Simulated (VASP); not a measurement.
Runs of VASP 6.6.1 on Sn. The typed cell holds 2 atoms: a = 4.387 Å, b = 4.387 Å, c = 4.384 Å, α = 97.23°, β = 97.23°, γ = 138.40°. 

```tsv
smearing	gap on the mesh (eV)	pressure (GPa)
fermi-dirac 1 eV	none	5.2
fermi-dirac 0.3 eV	none	0.5
fermi-dirac 0.2 eV	none	0.2
fermi-dirac 0.6 eV	none	(a)
```

Alike in all rows: task single point; level LDA; potentials or basis VASP PAW LDA potentials, release 64 (Sn_d); no spin polarisation; cell as given; k mesh 11 × 11 × 8; cutoff (eV) 520.

Q: Fill in the values left out.

A: (a) 2.1.

Caveats: spin-orbit coupling is left out, which moves the levels of the heavy elements; so wide a smearing shifts energies and pressures (at least some runs); the cell stands under pressure (at least some runs).

A k mesh can miss the band edges, and the runs leave out spin-orbit coupling on Sn.

A gap of «none» marks levels without a gap at the run's occupations.

Timing: 4 timed runs behind this (LDA single point; inputs of 2 atoms) needed 1.8 to 2.1 min of wall time each, on one MPI rank of Intel Xeon 6975P-C (Granite Rapids). Launch command: `mpirun -np 1 vasp_std > vasp.out`. The hosts were shared with other jobs.
